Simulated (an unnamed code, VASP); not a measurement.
**One calculation of Si2W, two programs**

```
CELL_PARAMETERS angstrom
-1.61654 1.61654 3.77318
1.61654 -1.61654 3.77318
1.61654 1.61654 -3.77318
ATOMIC_POSITIONS crystal
Si 0.32395 0.32395 0.00000
Si 0.67605 0.67605 0.00000
W 0.00000 0.00000 0.00000
```

Alike in both runs: task single point; functional LDA; k mesh 18 × 18 × 18; occupations gaussian, width 0.15 eV; no spin polarisation.

```csv
,VASP,unnamed code
version,VASP 6.6.1,unnamed code
potentials or method,"VASP PAW LDA potentials, release 64 (Si, W_sv)","scalar-relativistic, plane waves, PAW"
plane-wave cutoff (eV),520,420
valence electrons in the cell,22,22
```

The unnamed code gave:

| Quantity | Value |
| --- | --- |
| gap on the k mesh at the Fermi level (eV) | none |
| pressure (GPa) | 1.7 |
| traceless stress, the component that is largest in VASP (GPa) | 16.01 |
| rms of the force components (eV/Å) | 0.893 |

Task: Which values does VASP return?

Result: gap on the k mesh at the Fermi level (eV): none; pressure (GPa): 2.4; traceless stress, the component that is largest in VASP (GPa): 16.19; rms of the force components (eV/Å): 0.893.

The unnamed code warns that its potentials were made for another functional, while VASP's fit it. LDA's correlation is that of Perdew and Zunger in VASP and of Perdew and Wang (1992) in the unnamed code. Atom by atom the forces differ by 0.000 eV/Å (rms over components). A gap of «none» marks a metal or a gap that the smearing closes.

Spin-orbit coupling is off throughout.

Run times:

|  | VASP | unnamed code |
| --- | --- | --- |
| wall time | not given | 14 s |
| run on | 1 core | 2 threads |
| processor | Intel Xeon 6975P-C (Granite Rapids) | Arm Neoverse N1 |
| launch command | `mpirun -np 1 vasp_std > vasp.out` | `dft run input.yaml --threads 2 --pin off --max-ram 4096MiB --backend cpu --events-out ev --progress --plain --runs-dir out` |

Each time is that of a single run on a shared host, so it is rough. A run may also have computed things that aren't shown. The unnamed code was a development build. These times show the scale of the cost.
